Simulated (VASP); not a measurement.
Set up this calculation in VASP 6.6.1, as the native input.

```
Task                   : single point
Functional             : PBE
Potentials or basis    : VASP PAW PBE potentials, release 64 (Mg, O)
Cutoff                 : 600 eV
k mesh                 : 14 × 14 × 14
Occupations            : gaussian, width 0.02 eV
Spin                   : no spin polarisation
Dipole correction      : no
Further INCAR settings : ALGO = Normal; EDIFF = 1e-06; NBANDS = 11
```

The structure of MgO lies in POSCAR:

```
MgO
1.0
    0.0000000000      2.1479027250      2.1479027250
    2.1479027250      0.0000000000      2.1479027250
    2.1479027250      2.1479027250      0.0000000000
Mg O
1 1
Direct
    0.0000000000      0.0000000000      0.0000000000
    0.5000000000      0.5000000000      0.5000000000
```

The input as run:

INCAR

```
PREC = Accurate
ENCUT = 600
EDIFF = 1E-6
ISMEAR = 0
SIGMA = 0.02
LREAL = F
LASPH = T
NELM = 120
ALGO = Normal
ISIF = 2
LWAVE = F
LCHARG = T
GGA = PE
LELF = T
LVHAR = T
NBANDS = 11
GGA_COMPAT = F
```

KPOINTS

```
regular mesh
0
Gamma
  14 14 14
```

Potentials or basis: VASP PAW PBE potentials, release 64 (Mg, O).

Run with:

```bash
$ cat potpaw_PBE.64/Mg/POTCAR potpaw_PBE.64/O/POTCAR > POTCAR
$ mpirun -np 1 vasp_std > vasp.out
```

It gave:

* Pressure: -5.1 GPa
* Band gap on the k mesh: 4.17 eV

Caveat: the cell stands under tension.

It took 18 s on 1 thread of Intel Xeon 8481C (shared host), peak memory 0.16 GiB.
